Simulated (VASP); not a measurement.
# GaSb (I-4m2) in VASP: notebook

Runs on GaSb. Level: LDA. Tasks: single point.

All numbers are computed with VASP 6.6.1; they aren't measurements. Logs are shortened: lines on timing, memory, paths and dates and some standing lists are left out, and cuts for length are marked.

## 1. The cell of the first run

The structure is tetragonal, space group I-4m2 (No. 119). Conventional cell: a = 5.112 Å, b = 5.112 Å, c = 3.129 Å, α = 90.00°, β = 90.00°, γ = 90.00°. Within 3.5 Å of Ga (site symmetry -4m2) lie 8 Sb at 2.67 to 3.47 Å and 2 Ga at 3.13 Å. Sb (site symmetry -4m2) has 8 Ga at 2.67 to 3.47 Å and 2 Sb at 3.13 Å within 3.5 Å.

## 2. Single point, LDA

INCAR

```
  PREC = Accurate
  ENCUT = 520
  EDIFF = 1E-6
  ISMEAR = 0
  SIGMA = 0.15
  LREAL = F
  LASPH = T
  NELM = 80
  ALGO = Normal
  ISIF = 2
  LWAVE = F
  LCHARG = F
  NBANDS = 16
```

KPOINTS

```
regular mesh
0
Gamma
  16 16 16
```

POSCAR

```
GaSb
1.0
   -2.5558000000      2.5558000000      1.5643000000
    2.5558000000     -2.5558000000      1.5643000000
    2.5558000000      2.5558000000     -1.5643000000
Ga Sb
1 1
Direct
    0.2500000000      0.7500000000      0.5000000000
    0.0000000000      0.0000000000      0.0000000000
```

Potentials or basis: VASP PAW LDA potentials, release 64 (Ga_d, Sb).

Launch:

```console
cat potpaw_LDA.64/Ga_d/POTCAR potpaw_LDA.64/Sb/POTCAR > POTCAR
mpirun -np 1 vasp_std > vasp.out
```

OUTCAR:

```text
PREC = Accurate
   ENCUT = 520
   EDIFF = 1E-6
   ISMEAR = 0
   LREAL = F
   LASPH = T
   NELM = 80
   ISIF = 2

 ion  position               nearest neighbor table
   1  0.250  0.750  0.500-   2 2.67   2 2.67   2 2.67   2 2.67
   2  0.000  0.000  0.000-   1 2.67   1 2.67   1 2.67   1 2.67

  LATTYP: Found a body centered tetragonal cell.
 ALAT       =     5.1116000000
 C/A-ratio  =     0.6120588465

  Lattice vectors:

 A1 = (  -2.5558000000,   2.5558000000,   1.5643000000)
 A2 = (   2.5558000000,  -2.5558000000,   1.5643000000)
 A3 = (   2.5558000000,   2.5558000000,  -1.5643000000)

Analysis of symmetry for initial positions (statically):
=====================================================================
 Subroutine PRICEL returns:
 Original cell was already a primitive cell.

 Routine SETGRP: Setting up the symmetry group for a
 body centered tetragonal supercell.

 Subroutine GETGRP returns: Found  8 space group operations
 (whereof  8 operations were pure point group operations)
 out of a pool of 16 trial point group operations.

The static configuration has the point symmetry D_2d.

Analysis of symmetry for dynamics (positions and initial velocities):
=====================================================================
 Subroutine PRICEL returns:
 Original cell was already a primitive cell.

 Routine SETGRP: Setting up the symmetry group for a
 body centered tetragonal supercell.

 Subroutine GETGRP returns: Found  8 space group operations
 (whereof  8 operations were pure point group operations)
 out of a pool of 16 trial point group operations.

The dynamic configuration has the point symmetry D_2d.

 Subroutine INISYM returns: Found  8 space group operations
 (whereof  8 operations are pure point group operations),
 and found     1 'primitive' translations

----------------------------------------------------------------------------------------

                                     Primitive cell

  volume of cell :      40.8727

  direct lattice vectors                    reciprocal lattice vectors
    -2.555800000  2.555800000  1.564300000     0.000000000  0.195633461  0.319631784
     2.555800000 -2.555800000  1.564300000     0.195633461  0.000000000  0.319631784
     2.555800000  2.555800000 -1.564300000     0.195633461  0.195633461  0.000000000

  length of vectors
     3.938433924  3.938433924  3.938433924     0.374749154  0.374749154  0.276667494

  position of ions in fractional coordinates (direct lattice)
     0.250000000  0.750000000  0.500000000
     0.000000000  0.000000000  0.000000000

  ion indices of the primitive-cell ions
   primitive index   ion index
                 1           1
                 2           2

----------------------------------------------------------------------------------------

 KPOINTS: regular mesh

Automatic generation of k-mesh.
 Grid dimensions read from file:
 generate k-points for:   16   16   16

 Generating k-lattice:

  Cartesian coordinates                     Fractional coordinates (reciprocal lattice)
     0.000000000  0.012227091  0.019976987     0.062500000  0.000000000  0.000000000
     0.012227091  0.000000000  0.019976987     0.000000000  0.062500000  0.000000000
     0.012227091  0.012227091  0.000000000     0.000000000  0.000000000  0.062500000

  Length of vectors
     0.023421822  0.023421822  0.017291718

  Shift w.r.t. Gamma in fractional coordinates (k-lattice)
     0.000000000  0.000000000  0.000000000

 Subroutine IBZKPT returns following result:
 ===========================================

 Found    349 irreducible k-points:

 Following reciprocal coordinates:
            Coordinates               Weight
  0.000000  0.000000  0.000000      1.000000
  0.062500  0.000000  0.000000      8.000000
  0.125000  0.000000  0.000000      8.000000
  0.187500  0.000000  0.000000      8.000000
  0.250000  0.000000  0.000000      8.000000
  0.312500 -0.000000  0.000000      8.000000
[... 16 lines left out ...]
 -0.125000  0.062500  0.000000     16.000000
 -0.062500  0.062500  0.000000      4.000000
 [... further k-points ...]
   k-points           NKPTS =    349   k-points in BZ     NKDIM =    349   number of bands    NBANDS=     16
   number of dos      NEDOS =    301   number of ions     NIONS =      2
   total plane-waves  NPLWV =  27000
   dimension x,y,z NGX =    30 NGY =   30 NGZ =   30
   dimension x,y,z NGXF=    60 NGYF=   60 NGZF=   60
   ions per type =               1   1
   NGX,Y,Z   is equivalent  to a cutoff of  12.66, 12.66, 12.66 a.u.
   NGXF,Y,Z  is equivalent  to a cutoff of  25.33, 25.33, 25.33 a.u.
 SYSTEM =  unknown system
   PREC   = accura    normal or accurate (medium, high low for compatibility)
   ISTART =      0    job   : 0-new  1-cont  2-samecut
   ICHARG =      2    charge: 1-file 2-atom 10-const
   ISPIN  =      1    spin polarized calculation?
   LNONCOLLINEAR =      F non collinear calculations
   LSORBIT =      F    spin-orbit coupling
   LASPH  =      T    aspherical Exc in radial PAW
   ENCUT  =  520.0 eV  38.22 Ry    6.18 a.u.   7.32  7.32  7.32*2*pi/ulx,y,z
   NELM   =     80;   NELMIN=  2; NELMDL= -5     # of ELM steps
   EDIFF  = 0.1E-05   stopping-criterion for ELM
   LREAL  =      F    real-space projection
   EDIFFG = 0.1E-04   stopping-criterion for IOM
   NSW    =      0    number of steps for IOM
   IBRION =     -1    ionic relax: 0-MD 1-quasi-New 2-CG
   NFREE  =      0    steps in history (QN), initial steepest desc. (CG)
   ISIF   =      2    stress and relaxation
   ISYM   =      2    0-nonsym 1-usesym 2-fastsym
   POTIM  = 0.5000    time-step for ionic-motion
   TEBEG  =    0.0;   TEEND  =   0.0 temperature during run
   PSTRESS=    0.0 pullay stress
   NELECT =      18.0000    total number of electrons
   NUPDOWN=      -1.0000    fix difference up-down
   EMIN   =  10.00;   EMAX   =-10.00  energy-range for DOS
   EFERMI =   0.00;   METHOD = LEGACY
   ISMEAR =     0;   SIGMA  =   0.15  broadening in eV -4-tet -1-fermi 0-gaus
   EFERMI_NEDOS =   21; number of points for ismear=-14 and -15
   IALGO  =     38    algorithm
   IMIX   =      4    mixing-type and parameters
     AMIX     =   0.40;   BMIX     =  1.00
     AMIX_MAG =   1.60;   BMIX_MAG =  1.00
  volume/ion in A,a.u.               =      20.44       137.91
  Fermi-wavevector in a.u.,A,eV,Ry     =   1.245531  2.353712 21.107351  1.551347
  Thomas-Fermi vector in A             =   2.379749
   LORBIT       =      0    0 simple, 1 ext, 2 COOP (PROOUT), +10 PAW based schemes
   GGA     = CA    functional components
   LHFCALC =     F    Hartree Fock is set to
   AEXX    =    0.0000 exact exchange contribution
   IVDW    =     0    specifies the selected vdW correction
   LEPSILON=     F    determine dielectric tensor
   LRPA    =     F    only Hartree local field effects (RPA)
 non-spin polarized calculation
 Gauss-broadening in eV      SIGMA  =   0.15
  energy-cutoff  :      520.00
  volume of cell :       40.87
 maximum number of plane-waves:      1130
 NGX is ok and might be reduce to    30

 number of electron      18.0000012 magnetization

 Free energy of the ion-electron system (eV)
  ---------------------------------------------------
  ext. energy  EPLUGINS =         0.00000000
  ---------------------------------------------------
  free energy    TOTEN  =        -8.25951267 eV

  energy without entropy =       -8.25076870  energy(sigma->0) =       -8.25514069

 E-fermi :   8.4446     XC(G=0): -11.2238

 val. band max:        8.4388567400   @ k =  -0.1875   0.4375   0.1875
 cond. band min:       8.4507889623   @ k =   0.5000   0.1250   0.0000
 fundamental gap:      0.0119322222
 Fermi energy:         8.4446421379

 k-point     1 :       0.0000    0.0000    0.0000
  band No.  band energies     occupation
      1      -6.8729      2.00000
      2      -6.7930      2.00000
      3      -6.7870      2.00000
      4      -6.7412      2.00000
      5      -6.7412      2.00000
      6      -4.8590      2.00000
[... 8 lines left out ...]
     15      18.4040      0.00000
     16      19.2925      0.00000

 k-point     2 :       0.0625    0.0000    0.0000
  band No.  band energies     occupation
      1      -6.8671      2.00000
      2      -6.7943      2.00000
      3      -6.7857      2.00000
      4      -6.7437      2.00000
      5      -6.7437      2.00000
      6      -4.7767      2.00000
[... 8 lines left out ...]
     15      18.5506      0.00000
     16      18.9453      0.00000

 k-point     3 :       0.1250    0.0000    0.0000
  band No.  band energies     occupation
      1      -6.8509      2.00000
      2      -6.7980      2.00000
      3      -6.7825      2.00000
      4      -6.7505      2.00000
      5      -6.7503      2.00000
      6      -4.5299      2.00000
[... 8 lines left out ...]
     15      17.7585      0.00000
     16      18.9269      0.00000

 k-point     4 :       0.1875    0.0000    0.0000
  band No.  band energies     occupation
      1      -6.8297      2.00000
      2      -6.8020      2.00000
      3      -6.7802      2.00000
      4      -6.7595      2.00000
      5      -6.7578      2.00000
      6      -4.1197      2.00000
[... 8 lines left out ...]
     15      17.0271      0.00000
     16      19.2552      0.00000
[... 324 lines left out ...]
 k-point    22 :      -0.1875    0.0625   -0.0000
  band No.  band energies     occupation
      1      -6.8481      2.00000
      2      -6.8024      2.00000
      3      -6.7812      2.00000
      4      -6.7507      2.00000
      5      -6.7476      2.00000
      6      -4.4026      2.00000
[... 8 lines left out ...]
     15      17.6080      0.00000
     16      18.6722      0.00000

 k-point    23 :      -0.1250    0.0625    0.0000
  band No.  band energies     occupation
      1      -6.8647      2.00000
      2      -6.7975      2.00000
      3      -6.7844      2.00000
      4      -6.7441      2.00000
      5      -6.7419      2.00000
      6      -4.6921      2.00000
[... 8 lines left out ...]
     15      18.2033      0.00000
     16      18.6836      0.00000

 k-point    24 :      -0.0625    0.0625    0.0000
  band No.  band energies     occupation
      1      -6.8716      2.00000
      2      -6.7946      2.00000
      3      -6.7862      2.00000
      4      -6.7414      2.00000
      5      -6.7403      2.00000
      6      -4.8168      2.00000
[... 8 lines left out ...]
     15      18.1895      0.00000
     16      19.2125      0.00000

 [... further k-points ...]

------------------------ aborting loop because EDIFF is reached ----------------------------------------

  FORCE on cell =-STRESS in cart. coord.  units (eV):
  Direction    XX          YY          ZZ          XY          YZ          ZX
  --------------------------------------------------------------------------------------
  -------------------------------------------------------------------------------------
  Total        2.6485129      2.6485129      0.8860142      0.0000000      0.0000000      0.0000000
  in kB      103.8194938    103.8194938     34.7310161      0.0000000      0.0000000      0.0000000
  external PRESSURE =      80.7900012 kB  Pullay stress =       0.0000000 kB

 VOLUME and BASIS-vectors are now :
 -----------------------------------------------------------------------------
  energy-cutoff  :      520.00
  volume of cell :       40.87
      direct lattice vectors                 reciprocal lattice vectors
    -2.555800000  2.555800000  1.564300000     0.000000000  0.195633461  0.319631784
     2.555800000 -2.555800000  1.564300000     0.195633461  0.000000000  0.319631784
     2.555800000  2.555800000 -1.564300000     0.195633461  0.195633461  0.000000000

 POSITION                                       TOTAL-FORCE (eV/Angst)
 -----------------------------------------------------------------------------------
      2.55580     -0.00000      0.78215        -0.000000      0.000000      0.000000
      0.00000      0.00000      0.00000         0.000000     -0.000000     -0.000000
 -----------------------------------------------------------------------------------
    total drift:                               -0.000000      0.000000      0.000000

  FREE ENERGIE OF THE ION-ELECTRON SYSTEM (eV)
  ---------------------------------------------------
  free  energy   TOTEN  =        -8.2595126725 eV

  energy  without entropy=       -8.2507686989  energy(sigma->0) =       -8.25514069
```

It took 78 s on 1 thread of Intel Xeon 6975P-C (Granite Rapids), shared host; peak memory 0.34 GiB.

Results:

| Item | Value |
| --- | --- |
| Free energy | -8.2595 eV |
| Pressure | 8.1 GPa |
| Band gap on the k mesh | zero (bands 9 and 10 overlap by 6.02 eV) |

Caveat: the stress differs along the axes, from 3 to 10 GPa; spin-orbit coupling is left out, which moves the levels of the heavy elements.

## 3. Single point, LDA

INCAR

```
ALGO = Normal
EDIFF = 1E-6
ENCUT = 520
GGA = CA
ISIF = 2
ISMEAR = 0
LASPH = True
LCHARG = False
LREAL = False
LWAVE = False
NBANDS = 16
NELM = 100
PREC = Accurate
SIGMA = 0.15
```

KPOINTS

```
k-points
0
Gamma
  16 16 16
```

POSCAR

```
GaSb
1.0
   -2.6006500000      2.6006500000      1.5130000000
    2.6006500000     -2.6006500000      1.5130000000
    2.6006500000      2.6006500000     -1.5130000000
Ga Sb
1 1
Direct
    0.2500000000      0.7500000000      0.5000000000
    0.0000000000      0.0000000000      0.0000000000
```

Potentials or basis: VASP PAW LDA potentials, release 64 (Ga_d, Sb).

Launch:

```console
cat potpaw_LDA.64/Ga_d/POTCAR potpaw_LDA.64/Sb/POTCAR > POTCAR
mpirun -np 1 vasp_std > vasp.out
```

Run time: 79 s. Hardware: 1 thread of Intel Xeon 6975P-C (Granite Rapids), shared host; peak memory 0.34 GiB.

Results (log left out):

| Quantity | Value |
| --- | --- |
| Free energy | -8.3029 eV |
| Pressure | 7.1 GPa |
| Band gap on the k mesh | zero (bands 9 and 10 overlap by 5.82 eV) |

Stress tensor (GPa, compression positive):
```
7.89 0.00 0.00
0.00 7.89 0.00
0.00 0.00 5.64
```

Levels at points of the mesh, in eV from the Fermi level:
| k point | band 7 | band 8 | band 9 | band 10 | band 11 | band 12 |
| --- | --- | --- | --- | --- | --- | --- |
| (0.00, 0.00, 0.00) | -2.42 | -2.26 | -2.26 | 3.21 | 5.90 | 8.01 |
| (0.50, 0.00, 0.00) | -6.51 | -2.55 | -1.88 | -1.39 | 2.16 | 3.68 |
| (0.50, 0.50, 0.00) | -9.13 | 0.07 | 1.78 | 2.66 | 2.69 | 5.10 |
| (0.50, 0.50, 0.50) | -6.44 | -5.98 | -5.98 | 3.73 | 5.05 | 12.16 |

Caveat: the cell stands under pressure; spin-orbit coupling is left out, which moves the levels of the heavy elements.

## 4. Single point, LDA

This run uses another cell than the first one, of 20.53 Å³/atom.

INCAR

```
SYSTEM = GaSb
PREC = Accurate
ENCUT = 520
EDIFF = 1E-6
ISMEAR = 0
SIGMA = 0.15
LREAL = .False.
LASPH = .True.
NELM = 100
ALGO = Normal
ISIF = 2
LWAVE = .False.
LCHARG = .True.
GGA = CA
LELF = .True.
LVHAR = .True.
NBANDS = 16
```

KPOINTS

```
regular mesh
0
Gamma
  16 16 16
  0 0 0
```

POSCAR

```
GaSb
1.0
   -2.7531000000      2.7531000000      1.3540000000
    2.7531000000     -2.7531000000      1.3540000000
    2.7531000000      2.7531000000     -1.3540000000
Ga Sb
1 1
Direct
    0.2500000000      0.7500000000      0.5000000000
    0.0000000000      0.0000000000      0.0000000000
```

Launch:

```console
cat potpaw_LDA.64/Ga_d/POTCAR potpaw_LDA.64/Sb/POTCAR > POTCAR
mpirun -np 1 vasp_std > vasp.out
```

Run time: 56 s. Hardware: 1 thread of Intel Xeon 6975P-C (Granite Rapids), shared host; peak memory 0.34 GiB.

It converged, with:

- Free energy: -8.0984 eV
- Pressure: 8.9 GPa
- Band gap on the k mesh: zero (bands 9 and 10 overlap by 4.35 eV)

Stress tensor (GPa, compression positive):
```
 2.30  0.00  0.00
 0.00  2.30  0.00
 0.00  0.00 22.12
```

Levels at points of the mesh, in eV from the Fermi level:
```tsv
k point	band 5	band 6	band 7	band 8	band 9	band 10	band 11	band 12	band 13	band 14
(0.00, 0.00, 0.00)	-14.93	-13.42	-4.31	-3.05	-3.05	2.58	6.40	6.40	8.92	9.48
(0.50, 0.00, 0.00)	-14.85	-7.46	-6.20	-2.65	-1.47	-0.96	2.53	3.51	5.51	7.62
(0.50, 0.50, 0.00)	-14.92	-12.02	-9.24	-1.08	0.98	0.99	1.23	8.34	10.23	10.61
(0.50, 0.50, 0.50)	-14.92	-10.85	-7.09	-6.12	-6.12	7.49	8.69	9.57	9.57	13.10
```

Caveat: the stress differs along the axes, from 2 to 22 GPa; spin-orbit coupling is left out, which moves the levels of the heavy elements.

## 5. Single point, LDA

This run uses another cell than the first one, of 20.77 Å³/atom.

INCAR

```
SYSTEM = GaSb
ALGO = Normal
EDIFF = 1E-6
ENCUT = 520
ISIF = 2
ISMEAR = 0
LASPH = .True.
LCHARG = .False.
LREAL = .False.
LWAVE = .False.
NBANDS = 16
NELM = 60
PREC = Accurate
SIGMA = 0.15
```

KPOINTS

```
k-points
0
Gamma
  16 16 16
  0 0 0
```

POSCAR

```
GaSb
1.0
   -2.5558000000      2.5558000000      1.5899500000
    2.5558000000     -2.5558000000      1.5899500000
    2.5558000000      2.5558000000     -1.5899500000
Ga Sb
1 1
Direct
    0.2500000000      0.7500000000      0.5000000000
    0.0000000000      0.0000000000      0.0000000000
```

Launch:

```console
cat potpaw_LDA.64/Ga_d/POTCAR potpaw_LDA.64/Sb/POTCAR > POTCAR
mpirun -np 1 vasp_std > vasp.out
```

It took 79 s on 1 thread of Intel Xeon 6975P-C (Granite Rapids), shared host; peak memory 0.35 GiB.

The run converged. Its results:

```yaml
Free_energy: -8.2711 eV
Pressure: 6.8 GPa
Band_gap_on_the_k_mesh: zero (bands 9 and 10 overlap by 5.91 eV)
```

Stress tensor (GPa, compression positive):
```
9.11 0.00 0.00
0.00 9.11 0.00
0.00 0.00 2.11
```

Levels at points of the mesh, in eV from the Fermi level:
```
           k point  band 5  band 6  band 7  band 8  band 9  band 10  band 11  band 12  band 13  band 14
(0.00, 0.00, 0.00)  -15.18  -13.16   -1.93   -1.93   -1.73     3.53     4.81     7.10     7.99     7.99
(0.50, 0.00, 0.00)  -15.14   -9.12   -6.62   -2.38   -2.13    -1.27     2.12     3.81     5.97     9.10
(0.50, 0.50, 0.00)  -15.16  -11.15   -8.99    0.38    1.79     3.23     3.24     4.35     5.82     7.79
(0.50, 0.50, 0.50)  -15.16   -9.34   -6.16   -5.82   -5.82     2.48     3.79    12.33    12.33    13.24
```

Caveat: the stress differs along the axes, from 2 to 9 GPa; spin-orbit coupling is left out, which moves the levels of the heavy elements.

## 6. The runs side by side

| cell | gap on the mesh (eV) | pressure (GPa) |
| --- | --- | --- |
| a = 3.938 Å, angles 99.1, 99.1, 133.2°, 2 atoms | none | 8.1 |
| a = 3.977 Å, angles 98.3, 98.3, 135.3°, 2 atoms | none | 7.1 |
| a = 4.122 Å, angles 96.2, 96.2, 141.6°, 2 atoms | none | 8.9 |
| a = 3.949 Å, angles 99.3, 99.3, 132.5°, 2 atoms | none | 6.8 |

Alike in all rows: task single point; level LDA; potentials or basis VASP PAW LDA potentials, release 64 (Ga_d, Sb); no spin polarisation; k mesh 16 × 16 × 16; cutoff (eV) 520; smearing gaussian 0.15 eV.

Caveats: spin-orbit coupling is left out, which moves the levels of the heavy elements; the stress differs along the axes, from 3 to 10 GPa (at least some runs); the cell stands under pressure (at least some runs); the stress differs along the axes, from 2 to 22 GPa (at least some runs); the stress differs along the axes, from 2 to 9 GPa (at least some runs).

Total energies depend on the potentials used, so only differences within one code and one set of settings carry meaning.

The gap in the log of VASP goes by the Fermi energy; the results here count the filled bands.